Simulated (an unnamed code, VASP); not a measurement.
GaSe5: VASP beside the unnamed code

INCAR

```
SYSTEM = GaSe5
  ALGO = Normal
  EDIFF = 1E-6
  EDIFFG = -0.04
  ENCUT = 600
  GGA = PE
  IBRION = 2
  ISIF = 3
  ISMEAR = 0
  LASPH = .True.
  LCHARG = .False.
  LREAL = .False.
  LWAVE = .False.
  NELM = 80
  NSW = 90
  PREC = Accurate
  SIGMA = 0.1
```

The input KPOINTS:

```
k-points
0
Gamma
  6 6 1
  0 0 0
```

File POSCAR:

```
GaSe5
1.0
    3.5776656400      0.0000000000      0.0000000000
   -1.7888328200      3.0983493300      0.0000000000
    0.0000000000      0.0000000000     18.0789843100
Ga Se
1 5
Direct
    0.0000000000      0.0000000000      0.0000000000
    0.6666666700      0.3333333300      0.8349520000
    0.0000000000      0.0000000000      0.6673210300
    0.6666666700      0.3333333300      0.5000000000
    0.0000000000      0.0000000000      0.3326789700
    0.6666666700      0.3333333300      0.1650480000
```

Input for the unnamed code:

```yaml
crystal:
  lattice:
    - [3.57766564, 0.0, 0.0]
    - [-1.78883282, 3.09834933, 0.0]
    - [0.0, 0.0, 18.07898431]
  atoms:
    - { symbol: Ga, position: [0.0, 0.0, 0.0] }
    - { symbol: Se, position: [0.66666667, 0.33333333, 0.834952] }
    - { symbol: Se, position: [0.0, 0.0, 0.66732103] }
    - { symbol: Se, position: [0.66666667, 0.33333333, 0.5] }
    - { symbol: Se, position: [0.0, 0.0, 0.33267897] }
    - { symbol: Se, position: [0.66666667, 0.33333333, 0.165048] }
basis:
  ecutwfc: 420
kpoints:
  mp_grid: { grid: [6, 6, 1] }
hamiltonian:
  xc: pbe
scf:
  occupations: { method: gaussian, width: 0.1 }
  lower_state_search: "off"
output:
  forces: true
  stress: true
  eigenvalues: true
relax:
  adjacent_minimum: "off"
  f_tol: 0.04
  max_steps: 70
  cell: { stress_tol: 0.4 }
```

Change from the starting cell: species swapped into the Mg5Cd type (P-6m2, No. 187).

Alike in both runs: task relaxation of cell and atoms; functional PBE; k mesh 6 × 6 × 1; occupations gaussian, width 0.1 eV; no spin polarisation.

```csv
,VASP,unnamed code
version,VASP 6.6.1,unnamed code
potentials or method,"VASP PAW PBE potentials, release 64 (Ga_d, Se), cutoff 600 eV","scalar-relativistic, plane waves, PAW"
valence electrons in the cell,43,93
```

|  | VASP | unnamed code | unnamed code less VASP |
| --- | --- | --- | --- |
| gap on the k mesh at the Fermi level, each at its own relaxed structure (eV) | none | none | - |
| relaxed volume (Å³/atom) | 22.87 | 28.09 | +5.219 |
| relaxed length of the cell vector where the two differ most in proportion (Å) | 11.605 | 15.661 | +4.0559 |

A gap of «none» marks a metal or a gap that the smearing closes. One of these differences is far larger than is usual between the two programs; its cause wasn't traced. VASP's potentials hold 43 valence electrons a cell and the unnamed code's 93, so a difference there can come from the potentials and not from the codes.

Noted on VASP's run: the volume moved by over 15 %.

Time and hardware:

|  | VASP | unnamed code |
| --- | --- | --- |
| wall time | not given | 171 s |
| run on | 1 core | 1 thread |
| processor | Intel Xeon Platinum 8375C (Ice Lake) | Arm Neoverse V2 |
| launch command | `mpirun -np 1 vasp_std > vasp.out` | `dft run input.yaml --threads 1 --pin off --max-ram 2560MiB --backend cpu --events-out ev --progress --plain --runs-dir out` |

Each time is that of a single run on a shared host, so it is rough. The unnamed code's time covers its whole relaxation, of 20 steps. The unnamed code was a development build. These times show the scale of the cost.
